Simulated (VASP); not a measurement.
# LiNbO3 (R-3c) in VASP: single point with PBE0

Aim: the single point of LiNbO3 with PBE0.

Everything below comes from runs of VASP 6.6.1. Logs are shortened: lines on timing, memory, paths and dates and some standing lists are left out, and cuts for length are marked.

### 1 The cell of the first run

The structure is trigonal, space group R-3c (No. 167). The conventional cell has a = 5.184 Å, b = 5.184 Å, c = 13.689 Å, α = 90.00°, β = 90.00°, γ = 120.00°. Within 2.6 Å of Li (site symmetry 32) lie 3 O at 1.96 Å. Within 2.6 Å of Nb (site symmetry -3) lie 6 O at 1.98 Å. O (site symmetry 2) has 1 Li at 1.96 Å and 2 Nb at 1.98 Å within 2.6 Å.

### 2 Single point, PBE0

Contents of POSCAR:

```
LiNbO3
1.0
    2.5922312680      1.4966254204      4.5630037653
   -2.5922312680      1.4966254204      4.5630037653
    0.0000000000     -2.9932508408      4.5630037653
Li Nb O
2 2 6
Direct
    0.2500000000      0.2500000000      0.2500000000
    0.7500000000      0.7500000000      0.7500000000
    0.5000000000      0.5000000000      0.5000000000
    0.0000000000      0.0000000000      0.0000000000
    0.1284580543      0.3715419457      0.7500000000
    0.3715419457      0.7500000000      0.1284580543
    0.8715419457      0.6284580543      0.2500000000
    0.2500000000      0.8715419457      0.6284580543
    0.6284580543      0.2500000000      0.8715419457
    0.7500000000      0.1284580543      0.3715419457
```

Contents of INCAR.step1:

```
PREC     = Accurate       # precision mode
ENCUT    = 520            # plane-wave cutoff, eV
EDIFF    = 1E-5           # SCF threshold, eV
ISMEAR   = 0              # smearing method
SIGMA    = 0.01           # smearing width, eV
LREAL    = False          # projectors in reciprocal space
LASPH    = True           # aspherical terms in the spheres
NELM     = 100            # most SCF steps
ALGO     = Normal         # electronic algorithm
ISIF     = 2              # what is computed and relaxed
LWAVE    = True           # write WAVECAR
LCHARG   = False          # write CHGCAR
NBANDS   = 45             # bands
GGA      = PE             # functional
KPAR     = 4
```

Contents of INCAR.step2:

```
PREC     = Accurate       # precision mode
ENCUT    = 520            # plane-wave cutoff, eV
EDIFF    = 1E-7           # SCF threshold, eV
ISMEAR   = 0              # smearing method
SIGMA    = 0.01           # smearing width, eV
LREAL    = False          # projectors in reciprocal space
LASPH    = True           # aspherical terms in the spheres
NELM     = 100            # most SCF steps
ALGO     = Normal         # electronic algorithm
ISIF     = 2              # what is computed and relaxed
LWAVE    = False          # write WAVECAR
LCHARG   = False          # write CHGCAR
GGA      = PE             # functional
LHFCALC  = True           # exact exchange
AEXX     = 0.25           # exact-exchange fraction
PRECFOCK = Fast         
NBANDS   = 45             # bands
ISTART   = 1            
KPAR     = 4
```

Contents of KPOINTS:

```
Automatic mesh
0
Gamma
  4 4 4
```

Potentials or basis: VASP PAW PBE potentials, release 64 (Li_sv, Nb_sv, O).

Run with:

```sh
> cat potpaw_PBE.64/Li_sv/POTCAR potpaw_PBE.64/Nb_sv/POTCAR potpaw_PBE.64/O/POTCAR > POTCAR
> cp INCAR.step1 INCAR
> mpirun -np 4 vasp_std > vasp.out
> cp INCAR.step2 INCAR
> mpirun -np 4 vasp_std > vasp.out
```

OUTCAR:

```text
PREC = Accurate
   ENCUT = 520
   EDIFF = 1E-7
   ISMEAR = 0
   LREAL = False
   LASPH = True
   NELM = 100
   ISIF = 2
   GGA = PE
   LHFCALC = True
   AEXX = 0.25
   PRECFOCK = Fast
   ISTART = 1

 ion  position               nearest neighbor table
   1  0.250  0.250  0.250-   7 1.96   8 1.96   9 1.96
   2  0.750  0.750  0.750-   5 1.96   6 1.96  10 1.96
   3  0.500  0.500  0.500-   8 1.98  10 1.98   9 1.98   6 1.98   7 1.98   5 1.98
   4  0.000  0.000  0.000-   6 1.98   9 1.98   8 1.98  10 1.98   7 1.98   5 1.98
   5  0.128  0.372  0.750-   2 1.96   3 1.98   4 1.98
   6  0.372  0.750  0.128-   2 1.96   4 1.98   3 1.98
   7  0.872  0.628  0.250-   1 1.96   3 1.98   4 1.98
   8  0.250  0.872  0.628-   1 1.96   3 1.98   4 1.98
   9  0.628  0.250  0.872-   1 1.96   4 1.98   3 1.98
  10  0.750  0.128  0.372-   2 1.96   3 1.98   4 1.98

  LATTYP: Found a trigonal (rhomboedric) cell.
 ALAT       =     5.4571562153
 COS(alpha) =     0.5487214270

  Lattice vectors:

 A1 = (   2.5922312680,   1.4966254204,   4.5630037653)
 A2 = (  -2.5922312680,   1.4966254204,   4.5630037653)
 A3 = (   0.0000000000,  -2.9932508408,   4.5630037653)

Analysis of symmetry for initial positions (statically):
=====================================================================
 Subroutine PRICEL returns:
 Original cell was already a primitive cell.

 Routine SETGRP: Setting up the symmetry group for a
 trigonal (rhombohedral) supercell.

 Subroutine GETGRP returns: Found 12 space group operations
 (whereof  6 operations were pure point group operations)
 out of a pool of 12 trial point group operations.

The static configuration has the point symmetry S_6 .
 The point group associated with its full space group is D_3d.

Analysis of symmetry for dynamics (positions and initial velocities):
=====================================================================
 Subroutine PRICEL returns:
 Original cell was already a primitive cell.

 Routine SETGRP: Setting up the symmetry group for a
 trigonal (rhombohedral) supercell.

 Subroutine GETGRP returns: Found 12 space group operations
 (whereof  6 operations were pure point group operations)
 out of a pool of 12 trial point group operations.

[... 118 lines left out ...]
   EMIN   =  10.00;   EMAX   =-10.00  energy-range for DOS
   EFERMI =   0.00;   METHOD = LEGACY
   ISMEAR =     0;   SIGMA  =   0.01  broadening in eV -4-tet -1-fermi 0-gaus
   EFERMI_NEDOS =   21; number of points for ismear=-14 and -15
   IALGO  =     38    algorithm
   IMIX   =      1    mixing-type and parameters
     AMIX     =   0.40;   BMIX     =  1.00
     AMIX_MAG =   1.60;   BMIX_MAG =  1.00
  volume/ion in A,a.u.               =      10.62        71.68
  Fermi-wavevector in a.u.,A,eV,Ry     =   1.410960  2.666329 27.086604  1.990809
  Thomas-Fermi vector in A             =   2.532861
   LORBIT       =      0    0 simple, 1 ext, 2 COOP (PROOUT), +10 PAW based schemes
   GGA     = PE    functional components
   LHFCALC =     T    Hartree Fock is set to
   PRECFOCK=fast      Normal, Fast or Accurate (Low or Medium for compatibility)
   ENCUT4O =  -1.0   cutoff for four orbital integrals eV
   NKREDX  =     1    reduce k-point grid by
   NKREDY  =     1    reduce k-point grid by
   NKREDZ  =     1    reduce k-point grid by
   AEXX    =    0.2500 exact exchange contribution
   HFSCREEN=    0.0000 screening length (either q_TF or 0.3 A-1)
   HFSCREENC=   0.0000 screening length for correlation (either q_TF or 0.3 A-1)
   ENCUTFOCK=  -1.0 apply spherical cutoff to Coloumb kernel
   IVDW    =     0    specifies the selected vdW correction
   LEPSILON=     F    determine dielectric tensor
   LRPA    =     F    only Hartree local field effects (RPA)
 non-spin polarized calculation
 Gauss-broadening in eV      SIGMA  =   0.01
  energy-cutoff  :      520.00
  volume of cell :      106.22
 maximum number of plane-waves:      2908
 NGX is ok and might be reduce to    42

 number of electron      68.0000012 magnetization

 Free energy of the ion-electron system (eV)
  ---------------------------------------------------
  ext. energy  EPLUGINS =         0.00000000
  ---------------------------------------------------
  free energy    TOTEN  =      -102.33478943 eV

  energy without entropy =     -102.33478943  energy(sigma->0) =     -102.33478943

 E-fermi :   2.3208     XC(G=0):  -8.4913

 val. band max:        2.2192214396   @ k =   0.0000   0.0000   0.0000
 cond. band min:       6.9351525769   @ k =   0.5000   0.5000   0.0000
 fundamental gap:      4.7159311373
 Fermi energy:         2.3208302004

 k-point     1 :       0.0000    0.0000    0.0000
  band No.  band energies     occupation
      1     -55.6728      2.00000
      2     -55.6544      2.00000
      3     -43.0860      2.00000
      4     -43.0837      2.00000
      5     -30.4801      2.00000
      6     -30.4801      2.00000
[... 613 lines left out ...]
     44      13.6176      0.00000
     45      13.9987      0.00000

------------------------ aborting loop because EDIFF is reached ----------------------------------------

  FORCE on cell =-STRESS in cart. coord.  units (eV):
  Direction    XX          YY          ZZ          XY          YZ          ZX
  --------------------------------------------------------------------------------------
  -------------------------------------------------------------------------------------
  Total       -2.3830055     -2.3830055     -2.1940836      0.0000000     -0.0000000      0.0000000
  in kB      -35.9456789    -35.9456789    -33.0959464      0.0000000     -0.0000000      0.0000000
  external PRESSURE =     -34.9957681 kB  Pullay stress =       0.0000000 kB

 VOLUME and BASIS-vectors are now :
 -----------------------------------------------------------------------------
  energy-cutoff  :      520.00
  volume of cell :      106.22
      direct lattice vectors                 reciprocal lattice vectors
     2.592231268  1.496625420  4.563003765     0.192884025  0.111361644  0.073051295
    -2.592231268  1.496625420  4.563003765    -0.192884025  0.111361644  0.073051295
     0.000000000 -2.993250841  4.563003765     0.000000000 -0.222723287  0.073051295

 POSITION                                       TOTAL-FORCE (eV/Angst)
 -----------------------------------------------------------------------------------
      0.00000      0.00000      3.42225         0.000000     -0.000000     -0.000000
      0.00000      0.00000     10.26676         0.000000     -0.000000     -0.000000
      0.00000      0.00000      6.84451         0.000000     -0.000000     -0.000000
      0.00000      0.00000      0.00000         0.000000     -0.000000     -0.000000
     -0.63013     -1.49663      5.70375         0.202744     -0.000000      0.000000
     -0.98105      1.29402      5.70375        -0.101372     -0.175581     -0.000000
      0.63013      1.49663      7.98526        -0.202744     -0.000000      0.000000
     -1.61118     -0.20260      7.98526         0.101372     -0.175581     -0.000000
      0.98105     -1.29402      7.98526         0.101372      0.175581     -0.000000
      1.61118      0.20260      5.70375        -0.101372      0.175581     -0.000000
 -----------------------------------------------------------------------------------
    total drift:                               -0.000000     -0.000000     -0.000000

  FREE ENERGIE OF THE ION-ELECTRON SYSTEM (eV)
  ---------------------------------------------------
  free  energy   TOTEN  =      -102.3347894291 eV

  energy  without entropy=     -102.3347894291  energy(sigma->0) =     -102.33478943
```

OUTCAR.step1:

```text
PREC = Accurate
   ENCUT = 520
   EDIFF = 1E-5
   ISMEAR = 0
   LREAL = False
[... 866 lines left out ...]
      0.63013      1.49663      7.98526         0.065453     -0.000000     -0.000000
     -1.61118     -0.20260      7.98526        -0.032727      0.056684      0.000000
      0.98105     -1.29402      7.98526        -0.032727     -0.056684      0.000000
      1.61118      0.20260      5.70375         0.032727     -0.056684      0.000000
 -----------------------------------------------------------------------------------
    total drift:                                0.000000      0.000000     -0.000000

  FREE ENERGIE OF THE ION-ELECTRON SYSTEM (eV)
  ---------------------------------------------------
  free  energy   TOTEN  =       -79.7155134478 eV

  energy  without entropy=      -79.7155134478  energy(sigma->0) =      -79.71551345
```

It took 44 min on 4 MPI ranks of Intel Xeon 6975P-C (Granite Rapids), shared host; peak memory 0.31 GiB.

Results:

* Free energy: -102.3348 eV
* Largest force: 0.203 eV/Å
* Band gap on the k mesh: 4.72 eV (least direct gap 4.78 eV)

Forces on the atoms (eV/Å):
```
Li   0.000  0.000  0.000
Li   0.000  0.000  0.000
Nb   0.000  0.000  0.000
Nb   0.000  0.000  0.000
O    0.203  0.000  0.000
O   -0.101 -0.176  0.000
O   -0.203  0.000  0.000
O    0.101 -0.176  0.000
O    0.101  0.176  0.000
O   -0.101  0.176  0.000
```

Caveat: the cutoff is under 1.25 times the usual one of these potentials, so pressure, stress and relaxed cells hold a basis-set (Pulay) error; the PAW data sets were made with another functional, which shifts forces and pressure a little. A k mesh can miss the band edges.
